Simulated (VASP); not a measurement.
# AlNi (Pm-3m) in VASP: single point with LDA

Aim: the single point of AlNi with LDA.

All numbers are computed with VASP 6.6.1; they aren't measurements. Logs are shortened: lines on timing, memory, paths and dates and some standing lists are left out, and cuts for length are marked.

**1. The cell of the first run**

It takes space group Pm-3m (No. 221, cubic). The conventional cell has a = 2.832 Å, b = 2.832 Å, c = 2.832 Å, α = 90.00°, β = 90.00°, γ = 90.00°. Ni (site symmetry m-3m) has 8 Al at 2.45 Å and 6 Ni at 2.83 Å within 3.2 Å. Within 3.2 Å of Al (site symmetry m-3m) lie 8 Ni at 2.45 Å and 6 Al at 2.83 Å.

**2. Single point, LDA**

Input file INCAR:

```
SYSTEM = AlNi
ALGO = Normal
EDIFF = 1E-6
ENCUT = 600
GGA = CA
GGA_COMPAT = .FALSE.
ISIF = 2
ISMEAR = 0
LASPH = .TRUE.
LCHARG = .FALSE.
LREAL = .FALSE.
LWAVE = .FALSE.
NBANDS = 14
NELM = 120
PREC = Accurate
SIGMA = 0.1
```

Input file KPOINTS:

```
k-points
0
G
  14 14 14
  0 0 0
```

Input file POSCAR:

```
AlNi
1.0
    2.8323626036      0.0000000000      0.0000000000
    0.0000000000      2.8323626036      0.0000000000
    0.0000000000      0.0000000000      2.8323626036
Ni Al
1 1
Direct
    0.0000000000      0.0000000000      0.0000000000
    0.5000000000      0.5000000000      0.5000000000
```

Potentials or basis: VASP PAW LDA potentials, release 64 (Ni, Al).

Launch:

```
$ cat potpaw_LDA.64/Ni/POTCAR potpaw_LDA.64/Al/POTCAR > POTCAR
$ mpirun -np 1 vasp_std > vasp.out
```

OUTCAR:

```text
SYSTEM = AlNi
   EDIFF = 1E-6
   ENCUT = 600
   GGA = CA
   ISIF = 2
   ISMEAR = 0
   LASPH = .TRUE.
   LREAL = .FALSE.
   NELM = 120
   PREC = Accurate

 ion  position               nearest neighbor table
   1  0.000  0.000  0.000-   2 2.45   2 2.45   2 2.45   2 2.45   2 2.45   2 2.45   2 2.45   2 2.45

   2  0.500  0.500  0.500-   1 2.45   1 2.45   1 2.45   1 2.45   1 2.45   1 2.45   1 2.45   1 2.45

  LATTYP: Found a simple cubic cell.
 ALAT       =     2.8323626036

  Lattice vectors:

 A1 = (   2.8323626036,   0.0000000000,   0.0000000000)
 A2 = (   0.0000000000,   2.8323626036,   0.0000000000)
 A3 = (   0.0000000000,   0.0000000000,   2.8323626036)

Analysis of symmetry for initial positions (statically):
=====================================================================
 Subroutine PRICEL returns:
 Original cell was already a primitive cell.

 Routine SETGRP: Setting up the symmetry group for a
 simple cubic supercell.

 Subroutine GETGRP returns: Found 48 space group operations
 (whereof 48 operations were pure point group operations)
 out of a pool of 48 trial point group operations.

The static configuration has the point symmetry O_h .

Analysis of symmetry for dynamics (positions and initial velocities):
=====================================================================
 Subroutine PRICEL returns:
 Original cell was already a primitive cell.

 Routine SETGRP: Setting up the symmetry group for a
 simple cubic supercell.

 Subroutine GETGRP returns: Found 48 space group operations
 (whereof 48 operations were pure point group operations)
 out of a pool of 48 trial point group operations.

The dynamic configuration has the point symmetry O_h .

 Subroutine INISYM returns: Found 48 space group operations
 (whereof 48 operations are pure point group operations),
 and found     1 'primitive' translations

----------------------------------------------------------------------------------------

                                     Primitive cell

  volume of cell :      22.7220

  direct lattice vectors                    reciprocal lattice vectors
     2.832362604  0.000000000  0.000000000     0.353062139  0.000000000  0.000000000
     0.000000000  2.832362604  0.000000000     0.000000000  0.353062139  0.000000000
     0.000000000  0.000000000  2.832362604     0.000000000  0.000000000  0.353062139

  length of vectors
     2.832362604  2.832362604  2.832362604     0.353062139  0.353062139  0.353062139

  position of ions in fractional coordinates (direct lattice)
     0.000000000  0.000000000  0.000000000
     0.500000000  0.500000000  0.500000000

  ion indices of the primitive-cell ions
   primitive index   ion index
                 1           1
                 2           2

----------------------------------------------------------------------------------------

 KPOINTS: k-points

Automatic generation of k-mesh.
 Grid dimensions read from file:
 generate k-points for:   14   14   14

 Generating k-lattice:

  Cartesian coordinates                     Fractional coordinates (reciprocal lattice)
     0.025218724  0.000000000  0.000000000     0.071428571  0.000000000  0.000000000
     0.000000000  0.025218724  0.000000000     0.000000000  0.071428571  0.000000000
     0.000000000  0.000000000  0.025218724     0.000000000  0.000000000  0.071428571

  Length of vectors
     0.025218724  0.025218724  0.025218724

  Shift w.r.t. Gamma in fractional coordinates (k-lattice)
     0.000000000  0.000000000  0.000000000

 Subroutine IBZKPT returns following result:
 ===========================================

 Found    120 irreducible k-points:

 Following reciprocal coordinates:
            Coordinates               Weight
  0.000000  0.000000  0.000000      1.000000
  0.071429  0.000000  0.000000      6.000000
  0.142857  0.000000  0.000000      6.000000
  0.214286  0.000000  0.000000      6.000000
  0.285714  0.000000  0.000000      6.000000
  0.357143  0.000000  0.000000      6.000000
[... 16 lines left out ...]
  0.285714  0.214286  0.000000     24.000000
  0.357143  0.214286  0.000000     24.000000
 [... further k-points ...]
   k-points           NKPTS =    120   k-points in BZ     NKDIM =    120   number of bands    NBANDS=     14
   number of dos      NEDOS =    301   number of ions     NIONS =      2
   total plane-waves  NPLWV =  13824
   dimension x,y,z NGX =    24 NGY =   24 NGZ =   24
   dimension x,y,z NGXF=    48 NGYF=   48 NGZF=   48
   ions per type =               1   1
   NGX,Y,Z   is equivalent  to a cutoff of  14.09, 14.09, 14.09 a.u.
   NGXF,Y,Z  is equivalent  to a cutoff of  28.17, 28.17, 28.17 a.u.
 SYSTEM =  AlNi
   PREC   = accura    normal or accurate (medium, high low for compatibility)
   ISTART =      0    job   : 0-new  1-cont  2-samecut
   ICHARG =      2    charge: 1-file 2-atom 10-const
   ISPIN  =      1    spin polarized calculation?
   LNONCOLLINEAR =      F non collinear calculations
   LSORBIT =      F    spin-orbit coupling
   LASPH  =      T    aspherical Exc in radial PAW
   ENCUT  =  600.0 eV  44.10 Ry    6.64 a.u.   5.66  5.66  5.66*2*pi/ulx,y,z
   NELM   =    120;   NELMIN=  2; NELMDL= -5     # of ELM steps
   EDIFF  = 0.1E-05   stopping-criterion for ELM
   LREAL  =      F    real-space projection
[... 7 lines left out ...]
   TEBEG  =    0.0;   TEEND  =   0.0 temperature during run
   PSTRESS=    0.0 pullay stress
   NELECT =      13.0000    total number of electrons
   NUPDOWN=      -1.0000    fix difference up-down
   EMIN   =  10.00;   EMAX   =-10.00  energy-range for DOS
   EFERMI =   0.00;   METHOD = LEGACY
   ISMEAR =     0;   SIGMA  =   0.10  broadening in eV -4-tet -1-fermi 0-gaus
   EFERMI_NEDOS =   21; number of points for ismear=-14 and -15
   IALGO  =     38    algorithm
   IMIX   =      4    mixing-type and parameters
     AMIX     =   0.40;   BMIX     =  1.00
     AMIX_MAG =   1.60;   BMIX_MAG =  1.00
  volume/ion in A,a.u.               =      11.36        76.67
  Fermi-wavevector in a.u.,A,eV,Ry     =   1.359066  2.568262 25.130769  1.847059
  Thomas-Fermi vector in A             =   2.485845
   LORBIT       =      0    0 simple, 1 ext, 2 COOP (PROOUT), +10 PAW based schemes
   GGA     = CA    functional components
   LHFCALC =     F    Hartree Fock is set to
   AEXX    =    0.0000 exact exchange contribution
   IVDW    =     0    specifies the selected vdW correction
   LEPSILON=     F    determine dielectric tensor
   LRPA    =     F    only Hartree local field effects (RPA)
 non-spin polarized calculation
 Gauss-broadening in eV      SIGMA  =   0.10
  energy-cutoff  :      600.00
  volume of cell :       22.72
 maximum number of plane-waves:       780
 NGX is ok and might be reduce to    24

 number of electron      12.9999994 magnetization

 Free energy of the ion-electron system (eV)
  ---------------------------------------------------
  ext. energy  EPLUGINS =         0.00000000
  ---------------------------------------------------
  free energy    TOTEN  =       -12.19688467 eV

  energy without entropy =      -12.19199723  energy(sigma->0) =      -12.19444095

 E-fermi :  10.4134     XC(G=0): -12.5510

 val. band max:       10.4067487925   @ k =   0.3571   0.2143   0.0714
 cond. band min:      10.4158029837   @ k =   0.3571   0.1429   0.1429
 fundamental gap:      0.0090541911
 Fermi energy:        10.4133834764

 k-point     1 :       0.0000    0.0000    0.0000
  band No.  band energies     occupation
      1      -1.0194      2.00000
      2       6.9420      2.00000
      3       6.9420      2.00000
      4       8.7675      2.00000
      5       8.7675      2.00000
      6       8.7675      2.00000
      7      16.1291      0.00000
      8      16.1291      0.00000
      9      16.1291      0.00000
     10      18.8286      0.00000
     11      18.8286      0.00000
     12      24.9377      0.00000
     13      31.8426      0.00000
     14      31.8426      0.00000

 k-point     2 :       0.0714    0.0000    0.0000
  band No.  band energies     occupation
      1      -0.9220      2.00000
      2       6.9373      2.00000
      3       6.9655      2.00000
      4       8.7238      2.00000
      5       8.7238      2.00000
      6       8.7723      2.00000
      7      15.1353      0.00000
      8      16.2576      0.00000
      9      16.2576      0.00000
     10      18.8301      0.00000
     11      19.7325      0.00000
     12      25.2648      0.00000
     13      30.7864      0.00000
     14      30.7864      0.00000

 k-point     3 :       0.1429    0.0000    0.0000
  band No.  band energies     occupation
      1      -0.6315      2.00000
      2       6.8991      2.00000
      3       7.0323      2.00000
      4       8.6057      2.00000
      5       8.6057      2.00000
      6       8.7856      2.00000
      7      13.5030      0.00000
      8      16.6306      0.00000
      9      16.6306      0.00000
     10      18.8343      0.00000
     11      21.0517      0.00000
     12      26.3029      0.00000
     13      29.0336      0.00000
     14      29.0336      0.00000
[... 324 lines left out ...]
 k-point    23 :       0.2857    0.2143    0.0000
  band No.  band energies     occupation
      1       1.3224      2.00000
      2       6.6519      2.00000
      3       7.1916      2.00000
      4       7.9817      2.00000
      5       8.3304      2.00000
      6       8.5396      2.00000
      7      11.1905      0.00000
      8      13.7183      0.00000
      9      19.0032      0.00000
     10      19.5799      0.00000
     11      22.4392      0.00000
     12      26.1696      0.00000
     13      26.7287      0.00000
     14      28.2586      0.00000

 k-point    24 :       0.3571    0.2143    0.0000
  band No.  band energies     occupation
      1       2.1118      2.00000
      2       5.9933      2.00000
      3       7.3684      2.00000
      4       7.9373      2.00000
      5       8.2004      2.00000
      6       8.5612      2.00000
      7      10.3393      1.70536
      8      14.3645      0.00000
      9      18.5065      0.00000
     10      19.8922      0.00000
     11      22.3887      0.00000
     12      24.6868      0.00000
     13      27.0438      0.00000
     14      28.5691      0.00000

 [... further k-points ...]

------------------------ aborting loop because EDIFF is reached ----------------------------------------

  FORCE on cell =-STRESS in cart. coord.  units (eV):
  Direction    XX          YY          ZZ          XY          YZ          ZX
  --------------------------------------------------------------------------------------
  -------------------------------------------------------------------------------------
  Total        0.0547033      0.0547033      0.0547033     -0.0000000     -0.0000000     -0.0000000
  in kB        3.8572461      3.8572461      3.8572461     -0.0000000     -0.0000000     -0.0000000
  external PRESSURE =       3.8572461 kB  Pullay stress =       0.0000000 kB

 VOLUME and BASIS-vectors are now :
 -----------------------------------------------------------------------------
  energy-cutoff  :      600.00
  volume of cell :       22.72
      direct lattice vectors                 reciprocal lattice vectors
     2.832362604  0.000000000  0.000000000     0.353062139  0.000000000  0.000000000
     0.000000000  2.832362604  0.000000000     0.000000000  0.353062139  0.000000000
     0.000000000  0.000000000  2.832362604     0.000000000  0.000000000  0.353062139

 POSITION                                       TOTAL-FORCE (eV/Angst)
 -----------------------------------------------------------------------------------
      0.00000      0.00000      0.00000         0.000000      0.000000      0.000000
      1.41618      1.41618      1.41618         0.000000      0.000000      0.000000
 -----------------------------------------------------------------------------------
    total drift:                               -0.000000      0.000000      0.000000

  FREE ENERGIE OF THE ION-ELECTRON SYSTEM (eV)
  ---------------------------------------------------
  free  energy   TOTEN  =       -12.1968846712 eV

  energy  without entropy=      -12.1919972334  energy(sigma->0) =      -12.19444095
```

It took 17 s on 1 thread of Intel Xeon 8481C, shared host; peak memory 0.17 GiB.

What came out:

```
Free energy            : -12.1969 eV
Pressure               : 0.4 GPa
Band gap on the k mesh : zero (an odd number of electrons rules out a gap without spin polarisation)
```

Levels at points of the mesh, in eV from the Fermi level:
```csv
k point,band 3,band 4,band 5,band 6,band 7,band 8,band 9,band 10,band 11,band 12
"(0.00, 0.00, 0.00)",-3.47,-1.65,-1.65,-1.65,5.72,5.72,5.72,8.42,8.42,14.52
"(0.50, 0.00, 0.00)",-2.96,-2.40,-2.40,-1.55,-0.67,8.45,10.26,10.26,11.36,11.36
"(0.50, 0.50, 0.00)",-2.94,-2.94,-2.22,-2.22,-1.08,1.58,2.75,12.73,15.58,15.58
"(0.50, 0.50, 0.50)",-4.33,-1.04,-1.04,2.02,2.02,2.02,4.09,4.75,4.75,4.75
```

Spin polarisation is off, so any magnetic state and its effect on volume and gap are missing.
